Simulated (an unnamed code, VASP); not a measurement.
## One calculation of Al2Cu, two programs

The input INCAR:

```
ALGO = Fast
EDIFF = 1E-7
ENCUT = 520
ISIF = 2
ISMEAR = 0
LASPH = T
LCHARG = F
LREAL = F
LWAVE = F
NBANDS = 26
NELM = 60
PREC = Accurate
SIGMA = 0.15
```

KPOINTS

```
k-points
0
Gamma
  10 10 10
```

Contents of POSCAR:

```
Al2Cu
1.0
   -2.9667541119      2.9667541119      2.3917784768
    2.9667541119     -2.9667541119      2.3917784768
    2.9667541119      2.9667541119     -2.3917784768
Al Cu
4 2
Direct
    0.1631285008      0.6631285008      0.8191077933
    0.6738492209      0.8547414275      0.5000000000
    0.8368714992      0.3368714992      0.1808922067
    0.3261507791      0.1452585725      0.5000000000
    0.7372598834      0.7287640224     -0.0339760942
    0.2627401166      0.2712359776      0.0339760942
```

Input for the unnamed code:

```yaml
crystal:
  lattice:
    - [-2.9667541119, 2.9667541119, 2.3917784768]
    - [2.9667541119, -2.9667541119, 2.3917784768]
    - [2.9667541119, 2.9667541119, -2.3917784768]
  atoms:
    - { symbol: Al, position: [0.1631285008, 0.6631285008, 0.8191077933] }
    - { symbol: Al, position: [0.6738492209, 0.8547414275, 0.5] }
    - { symbol: Al, position: [0.8368714992, 0.3368714992, 0.1808922067] }
    - { symbol: Al, position: [0.3261507791, 0.1452585725, 0.5] }
    - { symbol: Cu, position: [0.7372598834, 0.7287640224, -0.0339760942] }
    - { symbol: Cu, position: [0.2627401166, 0.2712359776, 0.0339760942] }
basis:
  ecutwfc: 520.0
kpoints:
  mp_grid: { grid: [10, 10, 10] }
hamiltonian:
  xc: lda
  pseudopotentials: { kind: paw, paw: { folder: soft_1 } }
scf:
  occupations: { method: gaussian, width: 0.15 }
output:
  forces: true
  stress: true
  eigenvalues: true
  write_density: true
  write_potential: true
  elf: true
  volumetric_format: npy
```

Change from the starting cell: mode 4 frozen in at -0.126 Å and mode 5 at -0.076 Å (largest displacements).

Alike in both runs: task single point; functional LDA; k mesh 10 × 10 × 10; occupations gaussian, width 0.15 eV; no spin polarisation.

|  | VASP | unnamed code |
| --- | --- | --- |
| version | VASP 6.6.1 | unnamed code |
| potentials or method | VASP PAW LDA potentials, release 64 (Al, Cu) | scalar-relativistic, plane waves, PAW |
| plane-wave cutoff (eV) | 520 | 520 |
| valence electrons in the cell | 34 | 50 |

|  | VASP | unnamed code | unnamed code less VASP |
| --- | --- | --- | --- |
| gap on the k mesh at the Fermi level (eV) | none | none | - |
| pressure (GPa) | 0.8 | 0.5 | -0.31 |
| traceless stress, the component that is largest in VASP (GPa) | 1.20 | 1.19 | -0.005 |
| rms of the force components (eV/Å) | 0.262 | 0.262 | -0.0002 |

The unnamed code warns that its potentials were made for another functional, while VASP's fit it. LDA's correlation is that of Perdew and Zunger in VASP and of Perdew and Wang (1992) in the unnamed code. Atom by atom the forces differ by 0.004 eV/Å (rms over components). A gap of «none» marks a metal or a gap that the smearing closes. VASP's potentials hold 34 valence electrons a cell and the unnamed code's 50, so a difference there can come from the potentials and not from the codes.

Cost of the runs:

- unnamed code: 17 s of wall time on 4 threads of an Intel Xeon 6975P-C (Granite Rapids), started by `dft run input.yaml --threads 4 --pin off --max-ram 8192MiB --backend cpu --events-out ev --progress --plain --runs-dir out`.

Each time is that of a single run on a shared host, so it is rough. A time includes anything else that the run computed. The unnamed code was a development build. These times show the scale of the cost.
